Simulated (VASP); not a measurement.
# Ba (Im-3m) in VASP: notebook

Ba is run at these levels: RPBE+D3(BJ); tasks: single point.

Program: VASP 6.6.1. These are calculated values, not measurements. Logs are shortened: lines on timing, memory, paths and dates and some standing lists are left out, and cuts for length are marked.

### Step 1. The cell of the first run

The structure is cubic, space group Im-3m (No. 229). Conventional cell: a = 5.013 Å, b = 5.013 Å, c = 5.013 Å, α = 90.00°, β = 90.00°, γ = 90.00°. Within 5.7 Å of Ba (site symmetry m-3m) lie 14 Ba at 4.34 to 5.01 Å.

### Step 2. Single point, RPBE+D3(BJ), non-collinear spin, zero start, spin-orbit coupling (62.99 Å³/atom)

The input, INCAR:

```
PREC = Accurate
ENCUT = 520
EDIFF = 1E-6
ISMEAR = 0
SIGMA = 0.1
LREAL = F
LASPH = T
NELM = 150
ALGO = Fast
ISIF = 2
LWAVE = F
LCHARG = F
MAGMOM = 0 0 0
LORBIT = 11
LSORBIT = T
GGA_COMPAT = F
LORBMOM = T
GGA = RP
IVDW = 12
NBANDS = 21
```

The input, KPOINTS:

```
regular mesh
0
Gamma
  6 6 6
```

The input, POSCAR:

```
Ba
1.0
   -2.5065000000      2.5065000000      2.5065000000
    2.5065000000     -2.5065000000      2.5065000000
    2.5065000000      2.5065000000     -2.5065000000
Ba
1
Direct
    0.0000000000      0.0000000000      0.0000000000
```

Potentials or basis: VASP PAW PBE potentials, release 64 (Ba_sv).

Run with:

```
$ cat potpaw_PBE.64/Ba_sv/POTCAR > POTCAR
$ mpirun -np 1 vasp_ncl > vasp.out
```

OUTCAR:

```text
PREC = Accurate
   ENCUT = 520
   EDIFF = 1E-6
   ISMEAR = 0
   LREAL = F
   LASPH = T
   NELM = 150
   ISIF = 2
   LORBIT = 11
   LSORBIT = T
   GGA = RP
   IVDW = 12
 IVDW          = 12

 ion  position               nearest neighbor table
   1  0.000  0.000  0.000-

  LATTYP: Found a body centered cubic cell.
 ALAT       =     5.0130000000

  Lattice vectors:

 A1 = (  -2.5065000000,   2.5065000000,   2.5065000000)
 A2 = (   2.5065000000,  -2.5065000000,   2.5065000000)
 A3 = (   2.5065000000,   2.5065000000,  -2.5065000000)

Analysis of symmetry for initial positions (statically):
=====================================================================
 Subroutine PRICEL returns:
 Original cell was already a primitive cell.

 Routine SETGRP: Setting up the symmetry group for a
 body centered cubic supercell.

 Subroutine GETGRP returns: Found 48 space group operations
 (whereof 48 operations were pure point group operations)
 out of a pool of 48 trial point group operations.

The static configuration has the point symmetry O_h .

Analysis of symmetry for dynamics (positions and initial velocities):
=====================================================================
 Subroutine PRICEL returns:
 Original cell was already a primitive cell.

 Routine SETGRP: Setting up the symmetry group for a
 body centered cubic supercell.

 Subroutine GETGRP returns: Found 48 space group operations
 (whereof 48 operations were pure point group operations)
 out of a pool of 48 trial point group operations.

The dynamic configuration has the point symmetry O_h .

Analysis of structural, dynamic, and magnetic symmetry:
=====================================================================
 Subroutine PRICEL returns:
 Original cell was already a primitive cell.

 Routine SETGRP: Setting up the symmetry group for a
 body centered cubic supercell.

 Subroutine GETGRP returns: Found 48 space group operations
 (whereof 48 operations were pure point group operations)
 out of a pool of 48 trial point group operations.

The overall configuration has the point symmetry O_h .

 Subroutine INISYM returns: Found 48 space group operations
 (whereof 48 operations are pure point group operations),
 and found     1 'primitive' translations

[... 143 lines left out ...]
 fundamental gap:      0.1143944607
 Fermi energy:         1.7840528751

 k-point     1 :       0.0000    0.0000    0.0000
  band No.  band energies     occupation
      1     -27.1738      1.00000
      2     -27.1738      1.00000
      3     -13.5064      1.00000
      4     -13.5064      1.00000
      5     -11.4981      1.00000
      6     -11.4981      1.00000
[... 373 lines left out ...]
     20       6.4425      0.00000
     21       6.4576      0.00000

------------------------ aborting loop because EDIFF is reached ----------------------------------------

 Edisp (eV)   -1.28271

 E8    (eV) :    -0.9856

  FORCE on cell =-STRESS in cart. coord.  units (eV):
  Direction    XX          YY          ZZ          XY          YZ          ZX
  --------------------------------------------------------------------------------------
  -------------------------------------------------------------------------------------
  Total      -2.18706    -2.18706    -2.18706    -0.00000     0.00000     0.00000
  in kB     -55.62980   -55.62980   -55.62980    -0.00000     0.00000     0.00000
  external pressure =      -55.63 kB  Pullay stress =        0.00 kB

 VOLUME and BASIS-vectors are now :
 -----------------------------------------------------------------------------
  energy-cutoff  :      520.00
  volume of cell :       62.99
      direct lattice vectors                 reciprocal lattice vectors
    -2.506500000  2.506500000  2.506500000     0.000000000  0.199481348  0.199481348
     2.506500000 -2.506500000  2.506500000     0.199481348  0.000000000  0.199481348
     2.506500000  2.506500000 -2.506500000     0.199481348  0.199481348  0.000000000

 POSITION                                       TOTAL-FORCE (eV/Angst)
 -----------------------------------------------------------------------------------
      0.00000      0.00000      0.00000         0.000000     -0.000000      0.000000
 -----------------------------------------------------------------------------------
    total drift:                                0.000000     -0.000000     -0.000000

  FREE ENERGIE OF THE ION-ELECTRON SYSTEM (eV)
  ---------------------------------------------------
  free  energy   TOTEN  =        -3.1516233280 eV

  energy  without entropy=       -3.1436993176  energy(sigma->0) =       -3.14766132

 orbital moment (x)

 # of ion     p       d       tot
 ----------------------------------------
  1         0.000  -0.000  -0.000
 ----------------------------------------
            0.000  -0.000  -0.000

 orbital moment (y)

 # of ion     p       d       tot
 ----------------------------------------
  1        -0.000   0.000   0.000
 ----------------------------------------
           -0.000   0.000   0.000

 orbital moment (z)

 # of ion     p       d       tot
 ----------------------------------------
  1         0.000   0.000   0.000
 ----------------------------------------
            0.000   0.000   0.000

 Spin-Orbit-Coupling matrix elements

 Ion:    1  E_soc:     -0.3962689
 l=   1
     0.0000000    -0.0659441    -0.0659441
    -0.0659441     0.0000000    -0.0659441
    -0.0659441    -0.0659441     0.0000000
 l=   2
     0.0000000     0.0000165     0.0000000     0.0000165    -0.0001172
     0.0000165     0.0000000    -0.0000879     0.0000165    -0.0000293
     0.0000000    -0.0000879     0.0000000    -0.0000879     0.0000000
     0.0000165     0.0000165    -0.0000879     0.0000000    -0.0000293
    -0.0001172    -0.0000293     0.0000000    -0.0000293     0.0000000
 l=   3
     0.0000000     0.0000000     0.0000000     0.0000000     0.0000000     0.0000000     0.0000000
     0.0000000     0.0000000     0.0000000     0.0000000     0.0000000     0.0000000     0.0000000
     0.0000000     0.0000000     0.0000000     0.0000000     0.0000000     0.0000000     0.0000000
     0.0000000     0.0000000     0.0000000     0.0000000     0.0000000     0.0000000     0.0000000
     0.0000000     0.0000000     0.0000000     0.0000000     0.0000000     0.0000000     0.0000000
     0.0000000     0.0000000     0.0000000     0.0000000     0.0000000     0.0000000     0.0000000
     0.0000000     0.0000000     0.0000000     0.0000000     0.0000000     0.0000000     0.0000000

 total charge

# of ion       s       p       d       tot
------------------------------------------
    1        2.067   5.566   0.270   7.903

 magnetization (x)

# of ion       s       p       d       tot
------------------------------------------
    1        0.000  -0.000  -0.000   0.000

 magnetization (y)

# of ion       s       p       d       tot
------------------------------------------
    1       -0.000  -0.000   0.000  -0.000

 magnetization (z)

# of ion       s       p       d       tot
------------------------------------------
    1        0.000   0.000   0.000   0.000
```

OSZICAR:

```text
N       E                     dE             d eps       ncg     rms          rms(c)
DAV:   1     0.652704808656E+02    0.65270E+02   -0.39863E+03   672   0.780E+02
DAV:   2     0.280314616409E+01   -0.62467E+02   -0.60086E+02   925   0.161E+02
DAV:   3    -0.172247978432E+01   -0.45256E+01   -0.44866E+01   899   0.429E+01
DAV:   4    -0.186178687991E+01   -0.13931E+00   -0.13912E+00  1021   0.599E+00
DAV:   5    -0.186296773357E+01   -0.11809E-02   -0.11808E-02   861   0.525E-01    0.161E+00
RMM:   6    -0.186539611682E+01   -0.24284E-02   -0.30481E-03   706   0.597E-01    0.975E-01
RMM:   7    -0.186849007173E+01   -0.30940E-02   -0.10138E-02   730   0.120E+00    0.141E-01
RMM:   8    -0.186869551391E+01   -0.20544E-03   -0.59057E-04   856   0.223E-01    0.506E-02
RMM:   9    -0.186888479039E+01   -0.18928E-03   -0.28243E-04   856   0.133E-01    0.137E-02
RMM:  10    -0.186891292804E+01   -0.28138E-04   -0.12992E-04   897   0.781E-02    0.437E-03
RMM:  11    -0.186891569835E+01   -0.27703E-05   -0.29302E-05   936   0.271E-02    0.190E-03
RMM:  12    -0.186891641834E+01   -0.71998E-06   -0.58255E-06   841   0.907E-03
   1 F= -.31516233E+01 E0= -.31476613E+01  d E =-.792401E-02  mag=     0.0000     0.0000    -0.0000
```

stdout:

```text
POSCAR found type information on POSCAR Ba
 POSCAR found :  1 types and       1 ions
 scaLAPACK will be used
 -----------------------------------------------------------------------------
|                                                                             |
|                                                                             |
|     You enforced a specific xc type in the INCAR file but a different       |
|     I HOPE YOU KNOW WHAT YOU ARE DOING!                                     |
|                                                                             |
 -----------------------------------------------------------------------------

 LDA part: xc-table for (Slater+PW92), standard interpolation
 POSCAR, INCAR and KPOINTS ok, starting setup
 FFT: planning ... GRIDC
 FFT: planning ... GRID_SOFT
 FFT: planning ... GRID
 WAVECAR not read
 entering main loop
```

Wall time 19 s (1 thread of AMD EPYC 9R45 (Zen 5), shared host); peak memory 0.29 GiB.

What came out:

```
Free energy                                           : -3.1516 eV
Pressure                                              : -5.6 GPa
Net moment                                            : 0.00 μB per cell
Valence electrons inside the program's atomic spheres : Ba 7.90
Dispersion energy per atom                            : -1.283 eV
```

Moments on the atoms (μB; x, y, z):
```
Ba  0.00 0.00 0.00
```

Caveat: the cell stands under tension; the dispersion term is far too large for a dense solid, which distorts pressure and volume; the PAW data sets were made with another functional, which shifts forces and pressure a little.

### Step 3. Single point, RPBE+D3(BJ), non-collinear spin, zero start, spin-orbit coupling (64.25 Å³/atom)

This run uses another cell than the first one, of 64.25 Å³/atom.

The input, INCAR:

```
SYSTEM = Ba
  PREC = Accurate
  ENCUT = 520
  EDIFF = 1E-6
  ISMEAR = 0
  SIGMA = 0.1
  LREAL = .FALSE.
  LASPH = .TRUE.
  NELM = 150
  ALGO = Fast
  ISIF = 2
  LWAVE = .FALSE.
  LCHARG = .FALSE.
  MAGMOM = 0 0 0
  LORBIT = 11
  LSORBIT = .TRUE.
  GGA_COMPAT = .FALSE.
  LORBMOM = .TRUE.
  GGA = RP
  IVDW = 12
  NBANDS = 21
```

The input, KPOINTS:

```
Automatic mesh
0
G
  6 6 6
  0 0 0
```

The input, POSCAR:

```
Ba
1.0
   -2.5230998215      2.5230998215      2.5230998215
    2.5230998215     -2.5230998215      2.5230998215
    2.5230998215      2.5230998215     -2.5230998215
Ba
1
Direct
    0.0000000000      0.0000000000      0.0000000000
```

Potentials or basis: VASP PAW PBE potentials, release 64 (Ba_sv).

Run with:

```
$ cat potpaw_PBE.64/Ba_sv/POTCAR > POTCAR
$ mpirun -np 1 vasp_ncl > vasp.out
```

Wall time 30 s (1 thread of AMD EPYC 9R45 (Zen 5), shared host); peak memory 0.35 GiB.

It converged, with:

```yaml
Free_energy: -3.1083 eV
Pressure: -5.4 GPa
Net_moment: 0.00 μB per cell
Valence_electrons_inside_the_program's_atomic_spheres: Ba 7.90
Dispersion_energy_per_atom: -1.233 eV
```

Moments on the atoms (μB; x, y, z):
```
Ba  0.00 0.00 0.00
```

Caveat: the cell stands under tension; the dispersion term is far too large for a dense solid, which distorts pressure and volume; the PAW data sets were made with another functional, which shifts forces and pressure a little.
